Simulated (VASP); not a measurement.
# GaAs (P1) in VASP: further runs, part 2 of 2

VASP 6.6.1. The steps go on from the part before.

## Step 3: Single point, PBE

File INCAR:

```
ALGO = Normal
EDIFF = 1E-6
ENCUT = 500
GGA = PE
GGA_COMPAT = False
ISIF = 2
ISMEAR = -1
LASPH = True
LCHARG = False
LREAL = False
LWAVE = False
NBANDS = 86
NELM = 120
PREC = Accurate
SIGMA = 0.1
```

File KPOINTS:

```
k-points
0
Gamma
  3 3 3
```

File POSCAR:

```
GaAs
1.0
    0.0000000000      5.7501820000      5.7501820000
    5.7501820000      0.0000000000      5.7501820000
    5.7501820000      5.7501820000      0.0000000000
Ga As
8 8
Direct
    0.0115010000     -0.0032600000      0.0019420000
   -0.0020400000     -0.0036960000      0.4947140000
   -0.0044600000      0.5020760000     -0.0026930000
   -0.0036560000      0.5013200000      0.5011310000
    0.4924380000      0.0071000000     -0.0062250000
    0.4987870000      0.0023750000      0.4821210000
    0.5068900000      0.4945560000     -0.0010480000
    0.4915970000      0.5110050000      0.5028330000
    0.1257210000      0.1291080000      0.1181030000
    0.1208490000      0.1224790000      0.6235890000
    0.1092700000      0.6308570000      0.1230720000
    0.1252600000      0.6207970000      0.6259420000
    0.6239840000      0.1250940000      0.1260770000
    0.6238500000      0.1235760000      0.6222280000
    0.6143410000      0.6257030000      0.1163420000
    0.6243090000      0.6251960000      0.6172070000
```

Potentials or basis: VASP PAW PBE potentials, release 64 (Ga_d, As).

Command:

```bash
$ cat potpaw_PBE.64/Ga_d/POTCAR potpaw_PBE.64/As/POTCAR > POTCAR
$ mpirun -np 1 vasp_std > vasp.out
```

OUTCAR:

```text
EDIFF = 1E-6
   ENCUT = 500
   GGA = PE
   ISIF = 2
   ISMEAR = -1
   LASPH = True
   LREAL = False
   NELM = 120
   PREC = Accurate

 ion  position               nearest neighbor table
   1  0.012  0.997  0.002-   9 2.41  11 2.44  10 2.52  13 2.57
   2  0.998  0.996  0.495-  14 2.48  12 2.49   9 2.50  10 2.51
   3  0.996  0.502  0.997-  11 2.45  12 2.47   9 2.48  15 2.53
   4  0.996  0.501  0.501-  16 2.47  12 2.48  11 2.51  10 2.52
   5  0.492  0.007  0.994-   9 2.43  14 2.47  15 2.53  13 2.54
   6  0.499  0.002  0.482-  13 2.37  16 2.51  10 2.51  14 2.57
[... 8 lines left out ...]
  15  0.614  0.626  0.116-   7 2.37   3 2.53   5 2.53   8 2.57
  16  0.624  0.625  0.617-   8 2.40   4 2.47   6 2.51   7 2.54

  LATTYP: Found a face centered cubic cell.
 ALAT       =    11.5003640000

  Lattice vectors:

 A1 = (   0.0000000000,   5.7501820000,   5.7501820000)
 A2 = (   5.7501820000,   0.0000000000,   5.7501820000)
 A3 = (   5.7501820000,   5.7501820000,   0.0000000000)

Analysis of symmetry for initial positions (statically):
=====================================================================
 Subroutine PRICEL returns:
 Original cell was already a primitive cell.

 Routine SETGRP: Setting up the symmetry group for a
 face centered cubic supercell.

 Subroutine GETGRP returns: Found  1 space group operations
 (whereof  1 operations were pure point group operations)
 out of a pool of 48 trial point group operations.

The static configuration has the point symmetry C_1 .

Analysis of symmetry for dynamics (positions and initial velocities):
=====================================================================
 Subroutine PRICEL returns:
 Original cell was already a primitive cell.

 Routine SETGRP: Setting up the symmetry group for a
 face centered cubic supercell.

 Subroutine GETGRP returns: Found  1 space group operations
 (whereof  1 operations were pure point group operations)
 out of a pool of 48 trial point group operations.

The dynamic configuration has the point symmetry C_1 .

 Subroutine INISYM returns: Found  1 space group operations
 (whereof  1 operations are pure point group operations),
 and found     1 'primitive' translations

----------------------------------------------------------------------------------------

                                     Primitive cell

  volume of cell :     380.2549

  direct lattice vectors                    reciprocal lattice vectors
     0.000000000  5.750182000  5.750182000    -0.086953769  0.086953769  0.086953769
     5.750182000  0.000000000  5.750182000     0.086953769 -0.086953769  0.086953769
     5.750182000  5.750182000  0.000000000     0.086953769  0.086953769 -0.086953769

  length of vectors
     8.131985371  8.131985371  8.131985371     0.150608347  0.150608347  0.150608347

  position of ions in fractional coordinates (direct lattice)
     0.011501000  0.996740000  0.001942000
     0.997960000  0.996304000  0.494714000
     0.995540000  0.502076000  0.997307000
     0.996344000  0.501320000  0.501131000
     0.492438000  0.007100000  0.993775000
     0.498787000  0.002375000  0.482121000
[... 8 lines left out ...]
     0.614341000  0.625703000  0.116342000
     0.624309000  0.625196000  0.617207000
[... 54 lines left out ...]
  0.000000  0.333333  0.333333      2.000000
  0.333333  0.000000  0.333333      2.000000
 -0.333333  0.333333  0.000000      2.000000
  0.000000 -0.333333  0.333333      2.000000
  0.333333  0.000000 -0.333333      2.000000
  0.333333  0.333333 -0.333333      2.000000
 -0.333333  0.333333 -0.333333      2.000000
  0.333333 -0.333333 -0.333333      2.000000
   k-points           NKPTS =     14   k-points in BZ     NKDIM =     14   number of bands    NBANDS=     86
   number of dos      NEDOS =    301   number of ions     NIONS =     16
   total plane-waves  NPLWV = 216000
   dimension x,y,z NGX =    60 NGY =   60 NGZ =   60
   dimension x,y,z NGXF=   120 NGYF=  120 NGZF=  120
   ions per type =               8   8
   NGX,Y,Z   is equivalent  to a cutoff of  12.27, 12.27, 12.27 a.u.
   NGXF,Y,Z  is equivalent  to a cutoff of  24.53, 24.53, 24.53 a.u.
 SYSTEM =  unknown system
   PREC   = accura    normal or accurate (medium, high low for compatibility)
   ISTART =      0    job   : 0-new  1-cont  2-samecut
   ICHARG =      2    charge: 1-file 2-atom 10-const
   ISPIN  =      1    spin polarized calculation?
   LNONCOLLINEAR =      F non collinear calculations
   LSORBIT =      F    spin-orbit coupling
   LASPH  =      T    aspherical Exc in radial PAW
   ENCUT  =  500.0 eV  36.75 Ry    6.06 a.u.  14.83 14.83 14.83*2*pi/ulx,y,z
   NELM   =    120;   NELMIN=  2; NELMDL= -5     # of ELM steps
   EDIFF  = 0.1E-05   stopping-criterion for ELM
   LREAL  =      F    real-space projection
   EDIFFG = 0.1E-04   stopping-criterion for IOM
   NSW    =      0    number of steps for IOM
   IBRION =     -1    ionic relax: 0-MD 1-quasi-New 2-CG
   NFREE  =      0    steps in history (QN), initial steepest desc. (CG)
   ISIF   =      2    stress and relaxation
   ISYM   =      2    0-nonsym 1-usesym 2-fastsym
   POTIM  = 0.5000    time-step for ionic-motion
   TEBEG  =    0.0;   TEEND  =   0.0 temperature during run
   PSTRESS=    0.0 pullay stress
   NELECT =     144.0000    total number of electrons
   NUPDOWN=      -1.0000    fix difference up-down
   EMIN   =  10.00;   EMAX   =-10.00  energy-range for DOS
   EFERMI =   0.00;   METHOD = LEGACY
   ISMEAR =    -1;   SIGMA  =   0.10  broadening in eV -4-tet -1-fermi 0-gaus
   EFERMI_NEDOS =   21; number of points for ismear=-14 and -15
   IALGO  =     38    algorithm
   IMIX   =      4    mixing-type and parameters
     AMIX     =   0.40;   BMIX     =  1.00
     AMIX_MAG =   1.60;   BMIX_MAG =  1.00
  volume/ion in A,a.u.               =      23.77       160.38
  Fermi-wavevector in a.u.,A,eV,Ry     =   1.184415  2.238221 19.086797  1.402840
  Thomas-Fermi vector in A             =   2.320630
   LORBIT       =      0    0 simple, 1 ext, 2 COOP (PROOUT), +10 PAW based schemes
   GGA     = PE    functional components
   LHFCALC =     F    Hartree Fock is set to
   AEXX    =    0.0000 exact exchange contribution
   IVDW    =     0    specifies the selected vdW correction
   LEPSILON=     F    determine dielectric tensor
   LRPA    =     F    only Hartree local field effects (RPA)
 non-spin polarized calculation
  energy-cutoff  :      500.00
  volume of cell :      380.25
 maximum number of plane-waves:      9685
   NGX = 29   NGY = 29   NGZ = 29

 number of electron     143.9999999 magnetization

 Free energy of the ion-electron system (eV)
  ---------------------------------------------------
  ext. energy  EPLUGINS =         0.00000000
  ---------------------------------------------------
  free energy    TOTEN  =       -65.62799285 eV

  energy without entropy =      -65.60714794  energy(sigma->0) =      -65.61757040

 E-fermi :   3.6711     XC(G=0):  -9.3574

 val. band max:        3.6117713704   @ k =   0.0000   0.0000   0.0000
 cond. band min:       4.2768039699   @ k =   0.0000   0.0000   0.0000
 fundamental gap:      0.6650325995
 Fermi energy:         3.6710679966

 k-point     1 :       0.0000    0.0000    0.0000
  band No.  band energies     occupation
      1     -11.4070      2.00000
      2     -11.3918      2.00000
      3     -11.3815      2.00000
      4     -11.3544      2.00000
      5     -11.3466      2.00000
      6     -11.3333      2.00000
[... 1207 lines left out ...]
     83       7.1986      0.00000
     84       7.3502      0.00000
 [bands above 84 left out]

------------------------ aborting loop because EDIFF is reached ----------------------------------------

  FORCE on cell =-STRESS in cart. coord.  units (eV):
  Direction    XX          YY          ZZ          XY          YZ          ZX
  --------------------------------------------------------------------------------------
  -------------------------------------------------------------------------------------
  Total        1.0330362      0.8137051      1.3306779      1.2730042      0.5669065      0.7938836
  in kB        4.3526262      3.4284899      5.6067184      5.3637146      2.3886210      3.3449733
  external PRESSURE =       4.4626115 kB  Pullay stress =       0.0000000 kB

 VOLUME and BASIS-vectors are now :
 -----------------------------------------------------------------------------
  energy-cutoff  :      500.00
  volume of cell :      380.25
      direct lattice vectors                 reciprocal lattice vectors
     0.000000000  5.750182000  5.750182000    -0.086953769  0.086953769  0.086953769
     5.750182000  0.000000000  5.750182000     0.086953769 -0.086953769  0.086953769
     5.750182000  5.750182000  0.000000000     0.086953769  0.086953769 -0.086953769

 POSITION                                       TOTAL-FORCE (eV/Angst)
 -----------------------------------------------------------------------------------
      5.74260      0.07730      5.79757        -0.156847     -0.861729     -0.337263
      8.57362      8.58315     11.46738         0.274268      0.109658      0.032792
      8.62173     11.45923      8.61156         0.230221     -0.331144     -0.260091
      5.76428      8.61075      8.61184        -0.437964     -0.046119     -0.057717
      5.75521      8.54600      2.87243        -0.342652      0.486126      0.200432
      2.78594      5.64040      2.88177         0.914928      0.706621     -0.423868
[... 8 lines left out ...]
      4.26689      4.20156      7.13048         0.829456      0.811286      0.613801
      7.14404      7.13894      7.18488         0.603347      0.358111      0.164325
 -----------------------------------------------------------------------------------
    total drift:                                0.000936     -0.000518     -0.000357

  FREE ENERGIE OF THE ION-ELECTRON SYSTEM (eV)
  ---------------------------------------------------
  free  energy   TOTEN  =       -65.6279928516 eV

  energy  without entropy=      -65.6071479401  energy(sigma->0) =      -65.61757040
```

It took 11 min on 1 thread of Intel Xeon 6975P-C (Granite Rapids), shared host; peak memory 0.64 GiB.

What came out:

```
Free energy            : -65.6280 eV
Pressure               : 0.4 GPa
Largest force          : 1.313 eV/Å
Band gap on the k mesh : 0.04 eV
```

Forces on the atoms (eV/Å):
```
Ga  -0.157 -0.862 -0.337
Ga   0.274  0.110  0.033
Ga   0.230 -0.331 -0.260
Ga  -0.438 -0.046 -0.058
Ga  -0.343  0.486  0.200
Ga   0.915  0.707 -0.424
Ga  -0.067 -1.105 -0.643
Ga  -1.168 -0.044 -0.228
As   0.450  0.224 -0.084
As  -0.005  0.023  0.134
As  -0.328  0.953  0.346
As   0.157 -0.367 -0.016
As  -0.929 -0.375  0.458
As  -0.025 -0.543  0.101
As   0.829  0.811  0.614
As   0.603  0.358  0.164
```

Caveat: the smearing spreads over this small gap; semilocal functionals underestimate gaps, and a narrow one can read as zero; forces of over 1 eV/Å act on the atoms, so gaps and moduli don't describe the material at rest.

The gap in the log of VASP goes by the Fermi energy; the results here count the filled bands.